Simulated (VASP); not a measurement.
# La5N (P4/mmm) in VASP: single point with PBE

Aim: the single point of La5N with PBE.

All numbers are computed with VASP 6.6.1; they aren't measurements. Logs are shortened: lines on timing, memory, paths and dates and some standing lists are left out, and cuts for length are marked.

## 1. The cell of the first run

Symmetry: P4/mmm, No. 123, tetragonal system. Conventional cell: a = 5.115 Å, b = 5.115 Å, c = 7.912 Å, α = 90.00°, β = 90.00°, γ = 90.00°. La (site symmetry mmm) has 2 N at 2.56 Å within 3.4 Å. Within 3.2 Å of La (site symmetry 4mm) lie 1 N at 2.44 Å and 1 La at 3.02 Å. La (site symmetry 4/mmm) has 20 La at 3.92 to 5.11 Å and 8 N at 5.36 Å within 5.4 Å. N (site symmetry 4/mmm) has 6 La at 2.44 to 2.56 Å within 3.2 Å.

The cell was generated, and may not be a known phase.

## 2. Single point, PBE

File INCAR:

```
SYSTEM = La5N
  PREC = Accurate
  ENCUT = 600
  EDIFF = 1E-6
  ISMEAR = 0
  SIGMA = 0.2
  LREAL = .False.
  LASPH = .True.
  NELM = 200
  ALGO = Normal
  ISIF = 2
  LWAVE = .False.
  LCHARG = .True.
  GGA = PE
  LELF = .True.
  LVHAR = .True.
  NBANDS = 39
  GGA_COMPAT = .False.
  LMAXMIX = 6
```

File KPOINTS:

```
regular mesh
0
Gamma
  3 3 3
  0 0 0
```

File POSCAR:

```
La5N
1.0
    5.1148168155      0.0000000000      0.0000000000
    0.0000000000      5.1148168155      0.0000000000
    0.0000000000      0.0000000000      7.9121368846
La N
5 1
Direct
    0.0000000000      0.5000000000      0.0000000000
    0.5000000000      0.0000000000      0.0000000000
    0.5000000000      0.5000000000      0.6911442214
    0.5000000000      0.5000000000      0.3088557786
    0.0000000000      0.0000000000      0.5000000000
    0.5000000000      0.5000000000      0.0000000000
```

Potentials or basis: VASP PAW PBE potentials, release 64 (La, N).

On the command line:

```bash
$ cat potpaw_PBE.64/La/POTCAR potpaw_PBE.64/N/POTCAR > POTCAR
$ mpirun -np 1 vasp_std > vasp.out
```

OUTCAR:

```text
SYSTEM = La5N
   PREC = Accurate
   ENCUT = 600
   EDIFF = 1E-6
   ISMEAR = 0
   LREAL = .False.
   LASPH = .True.
   NELM = 200
   ISIF = 2
   GGA = PE

 ion  position               nearest neighbor table
   1  0.000  0.500  0.000-   6 2.56   6 2.56   3 3.54   3 3.54   4 3.54   4 3.54   2 3.62   2 3.62
                             2 3.62   2 3.62
   2  0.500  0.000  0.000-   6 2.56   6 2.56   3 3.54   3 3.54   4 3.54   4 3.54   1 3.62   1 3.62
                             1 3.62   1 3.62
   3  0.500  0.500  0.691-   6 2.44   4 3.02   1 3.54   2 3.54   2 3.54   1 3.54
   4  0.500  0.500  0.309-   6 2.44   3 3.02   1 3.54   2 3.54   2 3.54   1 3.54
   5  0.000  0.000  0.500-
   6  0.500  0.500  0.000-   3 2.44   4 2.44   1 2.56   2 2.56   2 2.56   1 2.56

  LATTYP: Found a simple tetragonal cell.
 ALAT       =     5.1148168155
 C/A-ratio  =     1.5469052304

  Lattice vectors:

 A1 = (   5.1148168155,   0.0000000000,   0.0000000000)
 A2 = (   0.0000000000,   5.1148168155,   0.0000000000)
 A3 = (   0.0000000000,   0.0000000000,   7.9121368846)

Analysis of symmetry for initial positions (statically):
=====================================================================
 Subroutine PRICEL returns:
 Original cell was already a primitive cell.

 Routine SETGRP: Setting up the symmetry group for a
 simple tetragonal supercell.

 Subroutine GETGRP returns: Found 16 space group operations
 (whereof 16 operations were pure point group operations)
 out of a pool of 16 trial point group operations.

The static configuration has the point symmetry D_4h.

Analysis of symmetry for dynamics (positions and initial velocities):
=====================================================================
 Subroutine PRICEL returns:
 Original cell was already a primitive cell.

 Routine SETGRP: Setting up the symmetry group for a
 simple tetragonal supercell.

 Subroutine GETGRP returns: Found 16 space group operations
 (whereof 16 operations were pure point group operations)
 out of a pool of 16 trial point group operations.

The dynamic configuration has the point symmetry D_4h.

 Subroutine INISYM returns: Found 16 space group operations
 (whereof 16 operations are pure point group operations),
 and found     1 'primitive' translations

----------------------------------------------------------------------------------------

                                     Primitive cell

  volume of cell :     206.9922

  direct lattice vectors                    reciprocal lattice vectors
     5.114816816  0.000000000  0.000000000     0.195510423  0.000000000  0.000000000
     0.000000000  5.114816816  0.000000000     0.000000000  0.195510423  0.000000000
     0.000000000  0.000000000  7.912136885     0.000000000  0.000000000  0.126388107

  length of vectors
     5.114816816  5.114816816  7.912136885     0.195510423  0.195510423  0.126388107

  position of ions in fractional coordinates (direct lattice)
     0.000000000  0.500000000  0.000000000
     0.500000000  0.000000000  0.000000000
     0.500000000  0.500000000  0.691144221
     0.500000000  0.500000000  0.308855779
     0.000000000  0.000000000  0.500000000
     0.500000000  0.500000000  0.000000000

  ion indices of the primitive-cell ions
   primitive index   ion index
                 1           1
                 2           2
                 3           3
                 4           4
                 5           5
                 6           6

----------------------------------------------------------------------------------------

 KPOINTS: regular mesh

Automatic generation of k-mesh.
 Grid dimensions read from file:
 generate k-points for:    3    3    3

 Generating k-lattice:

  Cartesian coordinates                     Fractional coordinates (reciprocal lattice)
     0.065170141  0.000000000  0.000000000     0.333333333  0.000000000  0.000000000
     0.000000000  0.065170141  0.000000000     0.000000000  0.333333333  0.000000000
     0.000000000  0.000000000  0.042129369     0.000000000  0.000000000  0.333333333

  Length of vectors
     0.065170141  0.065170141  0.042129369

  Shift w.r.t. Gamma in fractional coordinates (k-lattice)
     0.000000000  0.000000000  0.000000000

 Subroutine IBZKPT returns following result:
 ===========================================

 Found      6 irreducible k-points:

 Following reciprocal coordinates:
            Coordinates               Weight
  0.000000  0.000000  0.000000      1.000000
  0.333333  0.000000  0.000000      4.000000
  0.333333  0.333333  0.000000      4.000000
  0.000000  0.000000  0.333333      2.000000
  0.333333  0.000000  0.333333      8.000000
  0.333333  0.333333  0.333333      8.000000
   k-points           NKPTS =      6   k-points in BZ     NKDIM =      6   number of bands    NBANDS=     39
   number of dos      NEDOS =    301   number of ions     NIONS =      6
   total plane-waves  NPLWV = 112896
   dimension x,y,z NGX =    42 NGY =   42 NGZ =   64
   dimension x,y,z NGXF=    84 NGYF=   84 NGZF=  128
   ions per type =               5   1
   NGX,Y,Z   is equivalent  to a cutoff of  13.65, 13.65, 13.45 a.u.
   NGXF,Y,Z  is equivalent  to a cutoff of  27.30, 27.30, 26.89 a.u.
 SYSTEM =  La5N
   PREC   = accura    normal or accurate (medium, high low for compatibility)
   ISTART =      0    job   : 0-new  1-cont  2-samecut
   ICHARG =      2    charge: 1-file 2-atom 10-const
   ISPIN  =      1    spin polarized calculation?
   LNONCOLLINEAR =      F non collinear calculations
   LSORBIT =      F    spin-orbit coupling
   LASPH  =      T    aspherical Exc in radial PAW
   ENCUT  =  600.0 eV  44.10 Ry    6.64 a.u.  10.22 10.22 15.80*2*pi/ulx,y,z
   NELM   =    200;   NELMIN=  2; NELMDL= -5     # of ELM steps
   EDIFF  = 0.1E-05   stopping-criterion for ELM
   LREAL  =      F    real-space projection
   EDIFFG = 0.1E-04   stopping-criterion for IOM
   NSW    =      0    number of steps for IOM
   IBRION =     -1    ionic relax: 0-MD 1-quasi-New 2-CG
   NFREE  =      0    steps in history (QN), initial steepest desc. (CG)
   ISIF   =      2    stress and relaxation
   ISYM   =      2    0-nonsym 1-usesym 2-fastsym
   POTIM  = 0.5000    time-step for ionic-motion
   TEBEG  =    0.0;   TEEND  =   0.0 temperature during run
   PSTRESS=    0.0 pullay stress
   NELECT =      60.0000    total number of electrons
   NUPDOWN=      -1.0000    fix difference up-down
   EMIN   =  10.00;   EMAX   =-10.00  energy-range for DOS
   EFERMI =   0.00;   METHOD = LEGACY
   ISMEAR =     0;   SIGMA  =   0.20  broadening in eV -4-tet -1-fermi 0-gaus
   EFERMI_NEDOS =   21; number of points for ismear=-14 and -15
   IALGO  =     38    algorithm
   IMIX   =      4    mixing-type and parameters
     AMIX     =   0.40;   BMIX     =  1.00
     AMIX_MAG =   1.60;   BMIX_MAG =  1.00
  volume/ion in A,a.u.               =      34.50       232.81
  Fermi-wavevector in a.u.,A,eV,Ry     =   1.083446  2.047416 15.971269  1.173855
  Thomas-Fermi vector in A             =   2.219512
   LORBIT       =      0    0 simple, 1 ext, 2 COOP (PROOUT), +10 PAW based schemes
   GGA     = PE    functional components
   LHFCALC =     F    Hartree Fock is set to
   AEXX    =    0.0000 exact exchange contribution
   IVDW    =     0    specifies the selected vdW correction
   LEPSILON=     F    determine dielectric tensor
   LRPA    =     F    only Hartree local field effects (RPA)
 non-spin polarized calculation
 Gauss-broadening in eV      SIGMA  =   0.20
  energy-cutoff  :      600.00
  volume of cell :      206.99
 maximum number of plane-waves:      6924
 NGX is ok and might be reduce to    42

 number of electron      60.0000005 magnetization

 Free energy of the ion-electron system (eV)
  ---------------------------------------------------
  ext. energy  EPLUGINS =         0.00000000
  ---------------------------------------------------
  free energy    TOTEN  =       -34.17652249 eV

  energy without entropy =      -33.93178219  energy(sigma->0) =      -34.05415234

 E-fermi :   6.9541     XC(G=0):  -9.2545

 val. band max:        6.9037360868   @ k =   0.3333   0.3333   0.3333
 cond. band min:       6.9649638293   @ k =   0.0000   0.0000   0.0000
 fundamental gap:      0.0612277425
 Fermi energy:         6.9540552472

 k-point     1 :       0.0000    0.0000    0.0000
  band No.  band energies     occupation
      1     -26.2302      2.00000
      2     -25.8956      2.00000
      3     -25.6360      2.00000
      4     -25.5775      2.00000
      5     -25.4548      2.00000
      6     -10.8065      2.00000
[... 31 lines left out ...]
     38       8.1854      0.00000
     39       8.1879      0.00000

 k-point     2 :       0.3333    0.0000    0.0000
  band No.  band energies     occupation
      1     -26.2248      2.00000
      2     -25.8426      2.00000
      3     -25.6589      2.00000
      4     -25.6120      2.00000
      5     -25.4537      2.00000
      6     -11.1656      2.00000
[... 31 lines left out ...]
     38       8.3424      0.00000
     39       8.4030      0.00000

 k-point     3 :       0.3333    0.3333    0.0000
  band No.  band energies     occupation
      1     -26.2228      2.00000
      2     -25.7976      2.00000
      3     -25.6597      2.00000
      4     -25.6542      2.00000
      5     -25.4526      2.00000
      6     -11.5420      2.00000
[... 31 lines left out ...]
     38       8.3464      0.00000
     39       8.4293      0.00000

 k-point     4 :       0.0000    0.0000    0.3333
  band No.  band energies     occupation
      1     -26.2296      2.00000
      2     -25.8578      2.00000
      3     -25.7117      2.00000
      4     -25.5775      2.00000
      5     -25.4175      2.00000
      6     -10.7088      2.00000
[... 31 lines left out ...]
     38       8.3255      0.00000
     39       8.3295      0.00000

 k-point     5 :       0.3333    0.0000    0.3333
  band No.  band energies     occupation
      1     -26.2247      2.00000
      2     -25.8034      2.00000
      3     -25.7071      2.00000
      4     -25.6316      2.00000
      5     -25.4254      2.00000
      6     -10.8974      2.00000
[... 31 lines left out ...]
     38       8.3217      0.00000
     39       8.3699      0.00000

 k-point     6 :       0.3333    0.3333    0.3333
  band No.  band energies     occupation
      1     -26.2228      2.00000
      2     -25.7691      2.00000
      3     -25.6988      2.00000
      4     -25.6542      2.00000
      5     -25.4424      2.00000
      6     -11.2944      2.00000
[... 31 lines left out ...]
     38       8.4120      0.00000
     39       8.4260      0.00000

------------------------ aborting loop because EDIFF is reached ----------------------------------------

  FORCE on cell =-STRESS in cart. coord.  units (eV):
  Direction    XX          YY          ZZ          XY          YZ          ZX
  --------------------------------------------------------------------------------------
  -------------------------------------------------------------------------------------
  Total       -0.6721282     -0.6721282     -0.0688024      0.0000000      0.0000000     -0.0000000
  in kB       -5.2024600     -5.2024600     -0.5325501      0.0000000      0.0000000     -0.0000000
  external PRESSURE =      -3.6458234 kB  Pullay stress =       0.0000000 kB

 VOLUME and BASIS-vectors are now :
 -----------------------------------------------------------------------------
  energy-cutoff  :      600.00
  volume of cell :      206.99
      direct lattice vectors                 reciprocal lattice vectors
     5.114816816  0.000000000  0.000000000     0.195510423  0.000000000  0.000000000
     0.000000000  5.114816816  0.000000000     0.000000000  0.195510423  0.000000000
     0.000000000  0.000000000  7.912136885     0.000000000  0.000000000  0.126388107

 POSITION                                       TOTAL-FORCE (eV/Angst)
 -----------------------------------------------------------------------------------
      0.00000      2.55741      0.00000         0.000000      0.000000      0.000000
      2.55741      0.00000      0.00000         0.000000      0.000000      0.000000
      2.55741      2.55741      5.46843         0.000000     -0.000000      0.073510
      2.55741      2.55741      2.44371         0.000000     -0.000000     -0.073510
      0.00000      0.00000      3.95607         0.000000      0.000000      0.000000
      2.55741      2.55741      0.00000         0.000000      0.000000      0.000000
 -----------------------------------------------------------------------------------
    total drift:                                0.000000     -0.000000     -0.000000

  FREE ENERGIE OF THE ION-ELECTRON SYSTEM (eV)
  ---------------------------------------------------
  free  energy   TOTEN  =       -34.1765224930 eV

  energy  without entropy=      -33.9317821901  energy(sigma->0) =      -34.05415234
```

Wall time 2.4 min (1 thread of Intel Xeon 8481C, shared host); peak memory 0.35 GiB.

Results:

```
Free energy            : -34.1765 eV
Pressure               : -0.4 GPa
Largest force          : 0.074 eV/Å
Band gap on the k mesh : zero (bands 30 and 31 overlap by 0.43 eV)
```

Forces on the atoms (eV/Å):
```
La   0.000  0.000  0.000
La   0.000  0.000  0.000
La   0.000  0.000  0.074
La   0.000  0.000 -0.074
La   0.000  0.000  0.000
N    0.000  0.000  0.000
```

Stress tensor (GPa, compression positive):
```
-0.52  0.00  0.00
 0.00 -0.52  0.00
 0.00  0.00 -0.05
```

Caveat: the k points lie up to 0.41 Å⁻¹ apart; spin-orbit coupling is left out, which moves the levels of the heavy elements.

The gap in the log of VASP goes by the Fermi energy; the results here count the filled bands.